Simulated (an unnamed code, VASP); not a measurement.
**One calculation of Ca2Zr2N, two programs**

The input INCAR:

```
SYSTEM = Ca2Zr2N
  PREC = Accurate
  ENCUT = 600
  EDIFF = 1E-7
  ISMEAR = 0
  SIGMA = 0.1
  LREAL = .False.
  LASPH = .True.
  NELM = 100
  ALGO = Normal
  ISIF = 3
  LWAVE = .False.
  LCHARG = .False.
  GGA = PE
  IBRION = 2
  NSW = 90
  EDIFFG = -0.04
```

KPOINTS

```
regular mesh
0
Gamma
  6 6 6
  0 0 0
```

Contents of POSCAR:

```
Ca2Zr2N
1.0
   -2.5106414500      2.5106414500      4.1067892900
    2.5106414500     -2.5106414500      4.1067892900
    2.5106414500      2.5106414500     -4.1067892900
Ca Zr N
2 2 1
Direct
    0.7500000000      0.2500000000      0.5000000000
    0.2500000000      0.7500000000      0.5000000000
    0.7370683500      0.7370683500      0.0000000000
    0.2629316500      0.2629316500      0.0000000000
    0.0000000000      0.0000000000      0.0000000000
```

Input for the unnamed code:

```yaml
crystal:
  lattice:
    - [-2.51064145, 2.51064145, 4.10678929]
    - [2.51064145, -2.51064145, 4.10678929]
    - [2.51064145, 2.51064145, -4.10678929]
  atoms:
    - { symbol: Ca, position: [0.75, 0.25, 0.5] }
    - { symbol: Ca, position: [0.25, 0.75, 0.5] }
    - { symbol: Zr, position: [0.73706835, 0.73706835, 0.0] }
    - { symbol: Zr, position: [0.26293165, 0.26293165, 0.0] }
    - { symbol: "N", position: [0.0, 0.0, 0.0] }
basis:
  ecutwfc: 420
kpoints:
  mp_grid: { grid: [6, 6, 6] }
hamiltonian:
  xc: pbe
scf:
  occupations: { method: gaussian, width: 0.1 }
  lower_state_search: "off"
output:
  forces: true
  stress: true
  eigenvalues: true
relax:
  adjacent_minimum: "off"
  f_tol: 0.04
  max_steps: 70
  cell: { stress_tol: 0.4 }
```

Alike in both runs: task relaxation of cell and atoms; functional PBE; k mesh 6 × 6 × 6; occupations gaussian, width 0.1 eV; no spin polarisation.

|  | VASP | unnamed code |
| --- | --- | --- |
| version | VASP 6.6.1 | unnamed code |
| potentials or method | VASP PAW PBE potentials, release 64 (Ca_sv, Zr_sv, N), cutoff 600 eV | scalar-relativistic, plane waves, PAW |
| valence electrons in the cell | 49 | 49 |

```tsv
	VASP	unnamed code	unnamed code less VASP
gap on the k mesh at the Fermi level, each at its own relaxed structure (eV)	none	none	-
relaxed volume (Å³/atom)	30.07	30.87	+0.796
relaxed length of the cell vector where the two differ most in proportion (Å)	5.807	5.856	+0.0485
```

A gap of «none» marks a metal or a gap that the smearing closes.

Noted on VASP's run: the volume moved by over 15 %.

Time and hardware:

- unnamed code: 92 s of wall time on 1 thread of an Arm Neoverse V1, started by `dft run input.yaml --threads 1 --pin off --max-ram 2560MiB --backend cpu --events-out ev --progress --plain --runs-dir out`.

Each time is that of a single run on a shared host, so it is rough. The unnamed code's time covers its whole relaxation, of 14 steps. The unnamed code was a development build.
